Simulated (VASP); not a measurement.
Runs of VASP 6.6.1 on Ta. The structure is that of space group Pm-3m (No. 221), or close to it. The cells are those of the table. 

```csv
task,cell,cutoff (eV),k mesh for the DOS,occupations for the DOS,gap on the mesh (eV),pressure (GPa)
single point,"a = 2.742 Å, 1 atom",520,-,-,none,0.1
single point,"a = 2.705 Å, 1 atom",520,-,-,none,6.5
relaxation of cell and atoms,"relaxed from a = 2.824 Å, 1 atom",600,-,-,none,0.0
electric field gradients,"a = 2.742 Å, 1 atom",520,-,-,none,0.1
electric field gradients,"a = 2.705 Å, 1 atom",520,-,-,none,6.5
single point,"a = 2.760 Å, 1 atom",520,-,-,none,-2.7
electric field gradients,"a = 2.778 Å, 1 atom",520,-,-,none,(a)
```

Alike in all rows: level PBE; potentials or basis VASP PAW PBE potentials, release 64 (Ta_pv); no spin polarisation; k mesh 13 × 13 × 13; smearing fermi-dirac 0.03 eV.

Task: Estimate the missing entries.

Result: (a) -5.2.

Caveats: spin-orbit coupling is left out, which moves the levels of the heavy elements.

A k mesh can miss the band edges, and the runs leave out spin-orbit coupling on Ta.

A gap of «none» marks levels without a gap at the run's occupations.

Run times: 7 timed runs behind this took 7.8 to 19 s of wall time each (median 9.8 s), on one MPI rank of Intel Xeon 6975P-C (Granite Rapids) or Intel Xeon Platinum 8488C (Sapphire Rapids). For example: PBE single point (3 runs), 7.8 to 8.3 s each; PBE cell relaxation, 19 s. Each time covers all that its run computed. The hosts were shared, so the times are rough.
